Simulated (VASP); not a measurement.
# Ti2Co (Fd-3m) in VASP: notebook

The runs below take Ti2Co through single point, with PBEsol.

Everything below comes from runs of VASP 6.6.1. Logs are shortened: lines on timing, memory, paths and dates and some standing lists are left out, and cuts for length are marked.

**1. The cell of the first run**

Symmetry: Fd-3m, No. 227, cubic system. The conventional cell has a = 6.400 Å, b = 6.400 Å, c = 6.400 Å, α = 90.00°, β = 90.00°, γ = 90.00°. Ti (site symmetry -3m) has 6 Ti at 2.26 Å and 6 Co at 2.65 Å within 3.0 Å. Co (site symmetry -43m) has 12 Ti at 2.65 Å and 4 Co at 2.77 Å within 3.5 Å.

**2. Single point, PBEsol**

INCAR

```
PREC = Accurate ; ENCUT = 550
EDIFF = 1E-6 ; ISMEAR = 0
SIGMA = 0.1 ; LREAL = F
LASPH = T ; NELM = 300
ALGO = All ; ISIF = 2
LWAVE = F ; LCHARG = T
GGA = PS ; LVHAR = T
NBANDS = 42 ; GGA_COMPAT = F
ISEARCH = 1 ; KPAR = 4
```

KPOINTS

```
Automatic mesh
0
Gamma
  10 10 10
```

POSCAR

```
Ti2Co
1.0
    0.0000000000      3.2000091415      3.2000091415
    3.2000091415      0.0000000000      3.2000091415
    3.2000091415      3.2000091415      0.0000000000
Ti Co
4 2
Direct
    0.1250000000      0.1250000000      0.1250000000
    0.6250000000      0.1250000000      0.1250000000
    0.1250000000      0.1250000000      0.6250000000
    0.1250000000      0.6250000000      0.1250000000
    0.5000000000      0.5000000000      0.5000000000
    0.7500000000      0.7500000000      0.7500000000
```

Potentials or basis: VASP PAW PBE potentials, release 64 (Ti_sv, Co).

Run with:

```bash
$ cat potpaw_PBE.64/Ti_sv/POTCAR potpaw_PBE.64/Co/POTCAR > POTCAR
$ mpirun -np 4 vasp_std > vasp.out
```

OUTCAR:

```text
PREC = Accurate
   ENCUT = 550
   EDIFF = 1E-6
   ISMEAR = 0
   LREAL = F
   LASPH = T
   NELM = 300
   ISIF = 2
   GGA = PS

 ion  position               nearest neighbor table
   1  0.125  0.125  0.125-   2 2.26   3 2.26   4 2.26   3 2.26   4 2.26   2 2.26   6 2.65   5 2.65
                             6 2.65   5 2.65   6 2.65   5 2.65
   2  0.625  0.125  0.125-   1 2.26   3 2.26   4 2.26   1 2.26   3 2.26   4 2.26   6 2.65   5 2.65
                             5 2.65   6 2.65   5 2.65   6 2.65
   3  0.125  0.125  0.625-   1 2.26   1 2.26   2 2.26   4 2.26   4 2.26   2 2.26   6 2.65   5 2.65
                             6 2.65   5 2.65   6 2.65   5 2.65
   4  0.125  0.625  0.125-   1 2.26   3 2.26   1 2.26   2 2.26   3 2.26   2 2.26   6 2.65   5 2.65
                             6 2.65   5 2.65   5 2.65   6 2.65
   5  0.500  0.500  0.500-   2 2.65   3 2.65   4 2.65   1 2.65   2 2.65   3 2.65   1 2.65   1 2.65
                             3 2.65   4 2.65   4 2.65   2 2.65   6 2.77   6 2.77   6 2.77   6 2.77
   6  0.750  0.750  0.750-   2 2.65   3 2.65   4 2.65   1 2.65   1 2.65   2 2.65   3 2.65   1 2.65
                             3 2.65   4 2.65   2 2.65   4 2.65   5 2.77   5 2.77   5 2.77   5 2.77

  LATTYP: Found a face centered cubic cell.
 ALAT       =     6.4000182830

  Lattice vectors:

 A1 = (   0.0000000000,   3.2000091415,   3.2000091415)
 A2 = (   3.2000091415,   0.0000000000,   3.2000091415)
 A3 = (   3.2000091415,   3.2000091415,   0.0000000000)

Analysis of symmetry for initial positions (statically):
=====================================================================
 Subroutine PRICEL returns:
 Original cell was already a primitive cell.

 Routine SETGRP: Setting up the symmetry group for a
 face centered cubic supercell.

 Subroutine GETGRP returns: Found 48 space group operations
 (whereof 24 operations were pure point group operations)
 out of a pool of 48 trial point group operations.

The static configuration has the point symmetry T_d .
 The point group associated with its full space group is O_h .

Analysis of symmetry for dynamics (positions and initial velocities):
=====================================================================
 Subroutine PRICEL returns:
 Original cell was already a primitive cell.

 Routine SETGRP: Setting up the symmetry group for a
 face centered cubic supercell.

 Subroutine GETGRP returns: Found 48 space group operations
 (whereof 24 operations were pure point group operations)
 out of a pool of 48 trial point group operations.

The dynamic configuration has the point symmetry T_d .
 The point group associated with its full space group is O_h .

 Subroutine INISYM returns: Found 48 space group operations
 (whereof 24 operations are pure point group operations),
 and found     1 'primitive' translations

----------------------------------------------------------------------------------------

                                     Primitive cell

  volume of cell :      65.5366

  direct lattice vectors                    reciprocal lattice vectors
     0.000000000  3.200009141  3.200009141    -0.156249554  0.156249554  0.156249554
     3.200009141  0.000000000  3.200009141     0.156249554 -0.156249554  0.156249554
     3.200009141  3.200009141  0.000000000     0.156249554  0.156249554 -0.156249554

  length of vectors
     4.525496328  4.525496328  4.525496328     0.270632166  0.270632166  0.270632166

  position of ions in fractional coordinates (direct lattice)
     0.125000000  0.125000000  0.125000000
     0.625000000  0.125000000  0.125000000
     0.125000000  0.125000000  0.625000000
     0.125000000  0.625000000  0.125000000
     0.500000000  0.500000000  0.500000000
     0.750000000  0.750000000  0.750000000

  ion indices of the primitive-cell ions
   primitive index   ion index
                 1           1
                 2           2
                 3           3
                 4           4
                 5           5
                 6           6

----------------------------------------------------------------------------------------

 KPOINTS: Automatic mesh

Automatic generation of k-mesh.
 Grid dimensions read from file:
 generate k-points for:   10   10   10

 Generating k-lattice:

  Cartesian coordinates                     Fractional coordinates (reciprocal lattice)
    -0.015624955  0.015624955  0.015624955     0.100000000  0.000000000  0.000000000
     0.015624955 -0.015624955  0.015624955     0.000000000  0.100000000  0.000000000
     0.015624955  0.015624955 -0.015624955     0.000000000  0.000000000  0.100000000

  Length of vectors
     0.027063217  0.027063217  0.027063217

  Shift w.r.t. Gamma in fractional coordinates (k-lattice)
     0.000000000  0.000000000  0.000000000

 Subroutine IBZKPT returns following result:
 ===========================================

 Found     47 irreducible k-points:

 Following reciprocal coordinates:
            Coordinates               Weight
  0.000000  0.000000  0.000000      1.000000
  0.100000  0.000000  0.000000      8.000000
  0.200000  0.000000  0.000000      8.000000
  0.300000  0.000000  0.000000      8.000000
  0.400000  0.000000  0.000000      8.000000
  0.500000  0.000000  0.000000      4.000000
[... 16 lines left out ...]
  0.300000  0.300000  0.000000      6.000000
  0.400000  0.300000  0.000000     24.000000
 [... further k-points ...]
   k-points           NKPTS =     47   k-points in BZ     NKDIM =     47   number of bands    NBANDS=     42
   number of dos      NEDOS =    301   number of ions     NIONS =      6
   total plane-waves  NPLWV =  46656
   dimension x,y,z NGX =    36 NGY =   36 NGZ =   36
   dimension x,y,z NGXF=    72 NGYF=   72 NGZF=   72
   ions per type =               4   2
   NGX,Y,Z   is equivalent  to a cutoff of  13.22, 13.22, 13.22 a.u.
   NGXF,Y,Z  is equivalent  to a cutoff of  26.45, 26.45, 26.45 a.u.
 SYSTEM =  unknown system
   PREC   = accura    normal or accurate (medium, high low for compatibility)
   ISTART =      0    job   : 0-new  1-cont  2-samecut
   ICHARG =      2    charge: 1-file 2-atom 10-const
   ISPIN  =      1    spin polarized calculation?
   LNONCOLLINEAR =      F non collinear calculations
   LSORBIT =      F    spin-orbit coupling
   LASPH  =      T    aspherical Exc in radial PAW
   ENCUT  =  550.0 eV  40.42 Ry    6.36 a.u.   8.65  8.65  8.65*2*pi/ulx,y,z
   NELM   =    300;   NELMIN=  2; NELMDL= -5     # of ELM steps
   EDIFF  = 0.1E-05   stopping-criterion for ELM
   LREAL  =      F    real-space projection
   EDIFFG = 0.1E-04   stopping-criterion for IOM
   NSW    =      0    number of steps for IOM
   IBRION =     -1    ionic relax: 0-MD 1-quasi-New 2-CG
   NFREE  =      0    steps in history (QN), initial steepest desc. (CG)
   ISIF   =      2    stress and relaxation
   ISYM   =      2    0-nonsym 1-usesym 2-fastsym
   POTIM  = 0.5000    time-step for ionic-motion
   TEBEG  =    0.0;   TEEND  =   0.0 temperature during run
   PSTRESS=    0.0 pullay stress
   NELECT =      66.0000    total number of electrons
   NUPDOWN=      -1.0000    fix difference up-down
   EMIN   =  10.00;   EMAX   =-10.00  energy-range for DOS
   EFERMI =   0.00;   METHOD = LEGACY
   ISMEAR =     0;   SIGMA  =   0.10  broadening in eV -4-tet -1-fermi 0-gaus
   EFERMI_NEDOS =   21; number of points for ismear=-14 and -15
   IALGO  =     58    algorithm
   IMIX   =      4    mixing-type and parameters
     AMIX     =   0.40;   BMIX     =  1.00
     AMIX_MAG =   1.60;   BMIX_MAG =  1.00
  volume/ion in A,a.u.               =      10.92        73.71
  Fermi-wavevector in a.u.,A,eV,Ry     =   1.640948  3.100943 36.636566  2.692712
  Thomas-Fermi vector in A             =   2.731501
   LORBIT       =      0    0 simple, 1 ext, 2 COOP (PROOUT), +10 PAW based schemes
   GGA     = PS    functional components
   LHFCALC =     F    Hartree Fock is set to
   AEXX    =    0.0000 exact exchange contribution
   IVDW    =     0    specifies the selected vdW correction
   LEPSILON=     F    determine dielectric tensor
   LRPA    =     F    only Hartree local field effects (RPA)
 non-spin polarized calculation
 Gauss-broadening in eV      SIGMA  =   0.10
  energy-cutoff  :      550.00
  volume of cell :       65.54
 maximum number of plane-waves:      1936
   NGX = 17   NGY = 17   NGZ = 17

 number of electron      66.0000024 magnetization

 Free energy of the ion-electron system (eV)
  ---------------------------------------------------
  ext. energy  EPLUGINS =         0.00000000
  ---------------------------------------------------
  free energy    TOTEN  =       -43.68309870 eV

  energy without entropy =      -43.64312871  energy(sigma->0) =      -43.66311370

 E-fermi :  11.9702     XC(G=0): -13.8582

 val. band max:       11.9643761357   @ k =   0.3000   0.3000   0.0000
 cond. band min:      11.9704828785   @ k =  -0.3000   0.1000   0.0000
 fundamental gap:      0.0061067428
 Fermi energy:        11.9702476876

 k-point     1 :       0.0000    0.0000    0.0000
  band No.  band energies     occupation
      1     -44.1496      2.00000
      2     -42.9955      2.00000
      3     -42.9955      2.00000
      4     -42.9955      2.00000
      5     -23.0242      2.00000
      6     -20.9523      2.00000
[... 34 lines left out ...]
     41      16.9656      0.00000
     42      17.5533      0.00000

 k-point     2 :       0.1000    0.0000    0.0000
  band No.  band energies     occupation
      1     -44.1305      2.00000
      2     -43.0192      2.00000
      3     -42.9958      2.00000
      4     -42.9958      2.00000
      5     -22.9596      2.00000
      6     -20.9380      2.00000
[... 34 lines left out ...]
     41      16.7456      0.00000
     42      16.8011      0.00000

 k-point     3 :       0.2000    0.0000    0.0000
  band No.  band energies     occupation
      1     -44.0763      2.00000
      2     -43.0855      2.00000
      3     -42.9966      2.00000
      4     -42.9966      2.00000
      5     -22.7822      2.00000
      6     -20.8868      2.00000
[... 34 lines left out ...]
     41      16.5230      0.00000
     42      16.7004      0.00000

 k-point     4 :       0.3000    0.0000    0.0000
  band No.  band energies     occupation
      1     -43.9976      2.00000
      2     -43.1792      2.00000
      3     -42.9976      2.00000
      4     -42.9976      2.00000
      5     -22.5446      2.00000
      6     -20.7710      2.00000
[... 844 lines left out ...]
     41      16.1161      0.00000
     42      16.3760      0.00000

 k-point    23 :       0.3000    0.3000    0.0000
  band No.  band energies     occupation
      1     -43.9303      2.00000
      2     -43.2543      2.00000
      3     -42.9996      2.00000
      4     -42.9996      2.00000
      5     -22.3046      2.00000
      6     -21.0320      2.00000
[... 34 lines left out ...]
     41      15.6560      0.00000
     42      15.6744      0.00000

 k-point    24 :       0.4000    0.3000    0.0000
  band No.  band energies     occupation
      1     -43.8514      2.00000
      2     -43.3421      2.00000
      3     -43.0006      2.00000
      4     -43.0003      2.00000
      5     -22.0682      2.00000
      6     -21.0604      2.00000
[... 34 lines left out ...]
     41      15.4072      0.00000
     42      16.0513      0.00000

 [... further k-points ...]

------------------------ aborting loop because EDIFF is reached ----------------------------------------

  FORCE on cell =-STRESS in cart. coord.  units (eV):
  Direction    XX          YY          ZZ          XY          YZ          ZX
  --------------------------------------------------------------------------------------
  -------------------------------------------------------------------------------------
  Total       21.9937727     21.9937727     21.9937727     -0.0000000     -0.0000000     -0.0000000
  in kB      537.6834411    537.6834411    537.6834411     -0.0000000     -0.0000000     -0.0000000
  external PRESSURE =     537.6834411 kB  Pullay stress =       0.0000000 kB

 VOLUME and BASIS-vectors are now :
 -----------------------------------------------------------------------------
  energy-cutoff  :      550.00
  volume of cell :       65.54
      direct lattice vectors                 reciprocal lattice vectors
     0.000000000  3.200009141  3.200009141    -0.156249554  0.156249554  0.156249554
     3.200009141  0.000000000  3.200009141     0.156249554 -0.156249554  0.156249554
     3.200009141  3.200009141  0.000000000     0.156249554  0.156249554 -0.156249554

 POSITION                                       TOTAL-FORCE (eV/Angst)
 -----------------------------------------------------------------------------------
      0.80000      0.80000      0.80000        -0.000000      0.000000     -0.000000
      0.80000      2.40001      2.40001        -0.000000      0.000000     -0.000000
      2.40001      2.40001      0.80000        -0.000000      0.000000     -0.000000
      2.40001      0.80000      2.40001        -0.000000      0.000000     -0.000000
      3.20001      3.20001      3.20001         0.000000      0.000000      0.000000
      4.80001      4.80001      4.80001        -0.000000     -0.000000     -0.000000
 -----------------------------------------------------------------------------------
    total drift:                                0.000000      0.000000      0.000000

  FREE ENERGIE OF THE ION-ELECTRON SYSTEM (eV)
  ---------------------------------------------------
  free  energy   TOTEN  =       -43.6830986965 eV

  energy  without entropy=      -43.6431306290  energy(sigma->0) =      -43.66311466
```

Run time: 68 s. Hardware: 4 MPI ranks of Intel Xeon 6975P-C (Granite Rapids), shared host; peak memory 0.39 GiB.

What came out:

| Quantity | Value |
| --- | --- |
| Free energy | -43.6831 eV |
| Pressure | 53.8 GPa |
| Band gap on the k mesh | zero (bands 33 and 34 overlap by 0.93 eV) |

Levels at points of the mesh, in eV from the Fermi level:
```tsv
k point	band 30	band 31	band 32	band 33	band 34	band 35	band 36	band 37
(0.00, 0.00, 0.00)	-1.10	-1.10	0.05	0.05	0.13	0.13	0.13	4.64
(0.50, 0.00, 0.00)	-0.65	-0.53	-0.32	-0.12	-0.12	1.37	1.37	1.78
(0.50, 0.50, 0.00)	-0.37	-0.27	-0.27	0.67	0.67	0.93	0.93	1.87
```

Caveat: the cell stands under pressure; the PAW data sets were made with another functional, which shifts forces and pressure a little; the run has no spin polarisation. Spin polarisation is off, so any magnetic state and its effect on volume and gap are missing.

[end of part 1 of 2]
